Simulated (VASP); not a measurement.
# AlN (F-43m) in VASP: single point with r2SCAN

Aim: the single point of AlN with r2SCAN.

Everything below comes from runs of VASP 6.6.1. Logs are shortened: lines on timing, memory, paths and dates and some standing lists are left out, and cuts for length are marked.

### Step 1. The cell of the first run

Symmetry: F-43m, No. 216, cubic system. The conventional cell has a = 4.370 Å, b = 4.370 Å, c = 4.370 Å, α = 90.00°, β = 90.00°, γ = 90.00°. Within 2.5 Å of Al (site symmetry -43m) lie 4 N at 1.89 Å. Within 2.5 Å of N (site symmetry -43m) lie 4 Al at 1.89 Å.

### Step 2. Single point, r2SCAN

Input file POSCAR:

```
AlN
1.0
    0.0000000000      2.1848906652      2.1848906652
    2.1848906652      0.0000000000      2.1848906652
    2.1848906652      2.1848906652      0.0000000000
Al N
1 1
Direct
    0.0000000000      0.0000000000      0.0000000000
    0.2500000000      0.2500000000      0.2500000000
```

Input file INCAR.step1:

```
ALGO     = Normal         # electronic algorithm
EDIFF    = 1E-5           # SCF threshold, eV
ENCUT    = 660            # plane-wave cutoff, eV
GGA      = PE             # functional
GGA_COMPAT= False        
ISMEAR   = 0              # smearing method
LASPH    = True           # aspherical terms in the spheres
LCHARG   = False          # write CHGCAR
LREAL    = False          # projectors in reciprocal space
LWAVE    = True           # write WAVECAR
NBANDS   = 11             # bands
NELM     = 120            # most SCF steps
PREC     = Accurate       # precision mode
SIGMA    = 0.02           # smearing width, eV
```

Input file INCAR.step2:

```
ALGO     = Normal         # electronic algorithm
EDIFF    = 1E-6           # SCF threshold, eV
ENCUT    = 660            # plane-wave cutoff, eV
GGA_COMPAT= False        
ISIF     = 2              # what is computed and relaxed
ISMEAR   = 0              # smearing method
ISTART   = 1            
LASPH    = True           # aspherical terms in the spheres
LCHARG   = False          # write CHGCAR
LMIXTAU  = True         
LREAL    = False          # projectors in reciprocal space
LWAVE    = False          # write WAVECAR
METAGGA  = R2SCAN         # meta-GGA
NBANDS   = 11             # bands
NELM     = 120            # most SCF steps
PREC     = Accurate       # precision mode
SIGMA    = 0.02           # smearing width, eV
```

Input file KPOINTS:

```
k-points
0
Gamma
  6 6 6
```

Potentials or basis: VASP PAW PBE potentials, release 64 (Al, N).

Started as:

```
$ cat potpaw_PBE.64/Al/POTCAR potpaw_PBE.64/N/POTCAR > POTCAR
$ cp INCAR.step1 INCAR
$ mpirun -np 1 vasp_std > vasp.out
$ cp INCAR.step2 INCAR
$ mpirun -np 1 vasp_std > vasp.out
```

OUTCAR:

```text
EDIFF = 1E-6
   ENCUT = 660
   ISIF = 2
   ISMEAR = 0
   ISTART = 1
   LASPH = True
   LREAL = False
   METAGGA = R2SCAN
   NELM = 120
   PREC = Accurate

 ion  position               nearest neighbor table
   1  0.000  0.000  0.000-   2 1.89   2 1.89   2 1.89   2 1.89
   2  0.250  0.250  0.250-   1 1.89   1 1.89   1 1.89   1 1.89

  LATTYP: Found a face centered cubic cell.
 ALAT       =     4.3697813304

  Lattice vectors:

 A1 = (   0.0000000000,   2.1848906652,   2.1848906652)
 A2 = (   2.1848906652,   0.0000000000,   2.1848906652)
 A3 = (   2.1848906652,   2.1848906652,   0.0000000000)

Analysis of symmetry for initial positions (statically):
=====================================================================
 Subroutine PRICEL returns:
 Original cell was already a primitive cell.

 Routine SETGRP: Setting up the symmetry group for a
 face centered cubic supercell.

 Subroutine GETGRP returns: Found 24 space group operations
 (whereof 24 operations were pure point group operations)
 out of a pool of 48 trial point group operations.

The static configuration has the point symmetry T_d .

Analysis of symmetry for dynamics (positions and initial velocities):
=====================================================================
 Subroutine PRICEL returns:
 Original cell was already a primitive cell.

 Routine SETGRP: Setting up the symmetry group for a
 face centered cubic supercell.

 Subroutine GETGRP returns: Found 24 space group operations
 (whereof 24 operations were pure point group operations)
 out of a pool of 48 trial point group operations.

The dynamic configuration has the point symmetry T_d .

 Subroutine INISYM returns: Found 24 space group operations
 (whereof 24 operations are pure point group operations),
 and found     1 'primitive' translations

----------------------------------------------------------------------------------------

                                     Primitive cell

  volume of cell :      20.8602

  direct lattice vectors                    reciprocal lattice vectors
     0.000000000  2.184890665  2.184890665    -0.228844403  0.228844403  0.228844403
     2.184890665  0.000000000  2.184890665     0.228844403 -0.228844403  0.228844403
     2.184890665  2.184890665  0.000000000     0.228844403  0.228844403 -0.228844403

  length of vectors
     3.089902011  3.089902011  3.089902011     0.396370133  0.396370133  0.396370133

  position of ions in fractional coordinates (direct lattice)
     0.000000000  0.000000000  0.000000000
     0.250000000  0.250000000  0.250000000

  ion indices of the primitive-cell ions
   primitive index   ion index
                 1           1
                 2           2

----------------------------------------------------------------------------------------

 KPOINTS: k-points

Automatic generation of k-mesh.
 Grid dimensions read from file:
 generate k-points for:    6    6    6

 Generating k-lattice:

  Cartesian coordinates                     Fractional coordinates (reciprocal lattice)
    -0.038140734  0.038140734  0.038140734     0.166666667  0.000000000  0.000000000
     0.038140734 -0.038140734  0.038140734     0.000000000  0.166666667  0.000000000
     0.038140734  0.038140734 -0.038140734     0.000000000  0.000000000  0.166666667

  Length of vectors
     0.066061689  0.066061689  0.066061689

  Shift w.r.t. Gamma in fractional coordinates (k-lattice)
     0.000000000  0.000000000  0.000000000

 Subroutine IBZKPT returns following result:
 ===========================================

 Found     16 irreducible k-points:

 Following reciprocal coordinates:
            Coordinates               Weight
  0.000000  0.000000  0.000000      1.000000
  0.166667  0.000000  0.000000      8.000000
  0.333333  0.000000  0.000000      8.000000
  0.500000  0.000000  0.000000      4.000000
  0.166667  0.166667  0.000000      6.000000
  0.333333  0.166667  0.000000     24.000000
[... 8 lines left out ...]
 -0.333333  0.333333  0.166667     24.000000
 -0.333333  0.500000  0.166667     12.000000
   k-points           NKPTS =     16   k-points in BZ     NKDIM =     16   number of bands    NBANDS=     11
   number of dos      NEDOS =    301   number of ions     NIONS =      2
   total plane-waves  NPLWV =  21952
   dimension x,y,z NGX =    28 NGY =   28 NGZ =   28
   dimension x,y,z NGXF=    56 NGYF=   56 NGZF=   56
   ions per type =               1   1
   NGX,Y,Z   is equivalent  to a cutoff of  15.06, 15.06, 15.06 a.u.
   NGXF,Y,Z  is equivalent  to a cutoff of  30.13, 30.13, 30.13 a.u.
 SYSTEM =  unknown system
   PREC   = accura    normal or accurate (medium, high low for compatibility)
   ISTART =      1    job   : 0-new  1-cont  2-samecut
   ICHARG =      0    charge: 1-file 2-atom 10-const
   ISPIN  =      1    spin polarized calculation?
   LNONCOLLINEAR =      F non collinear calculations
   LSORBIT =      F    spin-orbit coupling
   LASPH  =      T    aspherical Exc in radial PAW
   ENCUT  =  660.0 eV  48.51 Ry    6.96 a.u.   6.47  6.47  6.47*2*pi/ulx,y,z
   NELM   =    120;   NELMIN=  2; NELMDL=  0     # of ELM steps
   EDIFF  = 0.1E-05   stopping-criterion for ELM
   LREAL  =      F    real-space projection
   EDIFFG = 0.1E-04   stopping-criterion for IOM
   NSW    =      0    number of steps for IOM
   IBRION =     -1    ionic relax: 0-MD 1-quasi-New 2-CG
   NFREE  =      0    steps in history (QN), initial steepest desc. (CG)
   ISIF   =      2    stress and relaxation
   ISYM   =      2    0-nonsym 1-usesym 2-fastsym
   POTIM  = 0.5000    time-step for ionic-motion
   TEBEG  =    0.0;   TEEND  =   0.0 temperature during run
   PSTRESS=    0.0 pullay stress
   NELECT =       8.0000    total number of electrons
   NUPDOWN=      -1.0000    fix difference up-down
   EMIN   =  10.00;   EMAX   =-10.00  energy-range for DOS
   EFERMI =   0.00;   METHOD = LEGACY
   ISMEAR =     0;   SIGMA  =   0.02  broadening in eV -4-tet -1-fermi 0-gaus
   EFERMI_NEDOS =   21; number of points for ismear=-14 and -15
   IALGO  =     38    algorithm
   IMIX   =      4    mixing-type and parameters
     AMIX     =   0.40;   BMIX     =  1.00
     AMIX_MAG =   1.60;   BMIX_MAG =  1.00
  volume/ion in A,a.u.               =      10.43        70.39
  Fermi-wavevector in a.u.,A,eV,Ry     =   1.189411  2.247660 19.248127  1.414697
  Thomas-Fermi vector in A             =   2.325518
   LORBIT       =      0    0 simple, 1 ext, 2 COOP (PROOUT), +10 PAW based schemes
   METAGGA = R2SCAN    functional components
   LHFCALC =     F    Hartree Fock is set to
   AEXX    =    0.0000 exact exchange contribution
   IVDW    =     0    specifies the selected vdW correction
   LEPSILON=     F    determine dielectric tensor
   LRPA    =     F    only Hartree local field effects (RPA)
 non-spin polarized calculation
 Gauss-broadening in eV      SIGMA  =   0.02
  energy-cutoff  :      660.00
  volume of cell :       20.86
 maximum number of plane-waves:       821
 NGX is ok and might be reduce to    28

 number of electron       7.9999999 magnetization

 Free energy of the ion-electron system (eV)
  ---------------------------------------------------
  ext. energy  EPLUGINS =         0.00000000
  ---------------------------------------------------
  free energy    TOTEN  =       -19.17738815 eV

  energy without entropy =      -19.17738815  energy(sigma->0) =      -19.17738815

 E-fermi :   5.7847     XC(G=0): -11.4125

 val. band max:        5.6833933242   @ k =   0.0000   0.0000   0.0000
 cond. band min:       9.6153335360   @ k =   0.5000   0.5000   0.0000
 fundamental gap:      3.9319402118
 Fermi energy:         5.7846691026

 k-point     1 :       0.0000    0.0000    0.0000
  band No.  band energies     occupation
      1     -10.0521      2.00000
      2       5.6834      2.00000
      3       5.6834      2.00000
      4       5.6834      2.00000
      5      10.5633      0.00000
      6      19.1907      0.00000
      7      19.1907      0.00000
      8      19.1907      0.00000
      9      24.2056      0.00000
     10      24.2056      0.00000
     11      25.9142      0.00000

 k-point     2 :       0.1667    0.0000    0.0000
  band No.  band energies     occupation
      1      -9.6548      2.00000
      2       3.8320      2.00000
      3       5.5502      2.00000
      4       5.5502      2.00000
      5      12.0073      0.00000
      6      18.2967      0.00000
      7      19.3493      0.00000
      8      19.3493      0.00000
      9      22.4445      0.00000
     10      22.4445      0.00000
     11      24.4648      0.00000

 k-point     3 :       0.3333    0.0000    0.0000
  band No.  band energies     occupation
      1      -8.6821      2.00000
      2       1.0964      2.00000
      3       5.3082      2.00000
      4       5.3082      2.00000
      5      13.4827      0.00000
      6      17.0465      0.00000
      7      18.2393      0.00000
      8      18.2393      0.00000
      9      24.2163      0.00000
     10      24.2712      0.00000
     11      24.2713      0.00000

 k-point     4 :       0.5000    0.0000    0.0000
  band No.  band energies     occupation
      1      -8.0423      2.00000
      2      -0.2082      2.00000
      3       5.1977      2.00000
      4       5.1977      2.00000
      5      13.8818      0.00000
      6      16.4978      0.00000
      7      17.6184      0.00000
      8      17.6184      0.00000
      9      24.9888      0.00000
     10      27.1014      0.00000
     11      27.1014      0.00000

 k-point     5 :       0.1667    0.1667    0.0000
  band No.  band energies     occupation
      1      -9.5237      2.00000
      2       3.9651      2.00000
      3       5.1585      2.00000
      4       5.1585      2.00000
      5      12.2855      0.00000
      6      17.7862      0.00000
      7      19.1080      0.00000
      8      19.9757      0.00000
      9      19.9757      0.00000
     10      25.0878      0.00000
     11      27.6440      0.00000
[... 99 lines left out ...]
 k-point    13 :       0.5000    0.5000    0.0000
  band No.  band energies     occupation
      1      -7.4142      2.00000
      2       0.7366      2.00000
      3       3.8783      2.00000
      4       3.8783      2.00000
      5       9.6153      0.00000
      6      15.1525      0.00000
      7      20.8653      0.00000
      8      22.6194      0.00000
      9      22.6194      0.00000
     10      30.4377      0.00000
     11      31.0363      0.00000

 k-point    14 :       0.5000    0.3333    0.1667
  band No.  band energies     occupation
      1      -7.9946      2.00000
      2       1.3375      2.00000
      3       3.3481      2.00000
      4       4.4625      2.00000
      5      12.8153      0.00000
      6      17.0083      0.00000
      7      17.5482      0.00000
      8      20.1586      0.00000
      9      22.5483      0.00000
     10      26.8566      0.00000
     11      30.0387      0.00000

 k-point    15 :      -0.3333    0.3333    0.1667
  band No.  band energies     occupation
      1      -7.5521      2.00000
      2       1.0408      2.00000
      3       2.7271      2.00000
      4       4.0353      2.00000
      5      12.8704      0.00000
      6      16.6397      0.00000
      7      18.7559      0.00000
      8      19.7741      0.00000
      9      23.6653      0.00000
     10      25.4332      0.00000
     11      31.1206      0.00000

 k-point    16 :      -0.3333    0.5000    0.1667
  band No.  band energies     occupation
      1      -7.3765      2.00000
      2       1.3394      2.00000
      3       2.8757      2.00000
      4       3.1943      2.00000
      5      11.5666      0.00000
      6      16.9022      0.00000
      7      19.6244      0.00000
      8      19.8452      0.00000
      9      23.4783      0.00000
     10      27.1071      0.00000
     11      31.5531      0.00000

------------------------ aborting loop because EDIFF is reached ----------------------------------------

  FORCE on cell =-STRESS in cart. coord.  units (eV):
  Direction    XX          YY          ZZ          XY          YZ          ZX
  --------------------------------------------------------------------------------------
  -------------------------------------------------------------------------------------
  Total       -0.0469721     -0.0469721     -0.0469721     -0.0000000      0.0000000     -0.0000000
  in kB       -3.6077051     -3.6077051     -3.6077051     -0.0000000      0.0000000     -0.0000000
  external PRESSURE =      -3.6077051 kB  Pullay stress =       0.0000000 kB

 VOLUME and BASIS-vectors are now :
 -----------------------------------------------------------------------------
  energy-cutoff  :      660.00
  volume of cell :       20.86
      direct lattice vectors                 reciprocal lattice vectors
     0.000000000  2.184890665  2.184890665    -0.228844403  0.228844403  0.228844403
     2.184890665  0.000000000  2.184890665     0.228844403 -0.228844403  0.228844403
     2.184890665  2.184890665  0.000000000     0.228844403  0.228844403 -0.228844403

 POSITION                                       TOTAL-FORCE (eV/Angst)
 -----------------------------------------------------------------------------------
      0.00000      0.00000      0.00000        -0.000000     -0.000000     -0.000000
      1.09245      1.09245      1.09245         0.000000      0.000000      0.000000
 -----------------------------------------------------------------------------------
    total drift:                                0.000000      0.000000      0.000000

  FREE ENERGIE OF THE ION-ELECTRON SYSTEM (eV)
  ---------------------------------------------------
  free  energy   TOTEN  =       -19.1773881493 eV

  energy  without entropy=      -19.1773881493  energy(sigma->0) =      -19.17738815
```

Run time: 45 s. Hardware: 1 thread of Intel Xeon 8481C, shared host; peak memory 0.15 GiB.

What came out:

| Item | Value |
| --- | --- |
| Free energy | -19.1774 eV |
| Pressure | -0.4 GPa |
| Band gap on the k mesh | 3.93 eV (least direct gap 4.88 eV) |

Caveat: the PAW data sets were made with another functional, which shifts forces and pressure a little. A k mesh can miss the band edges.
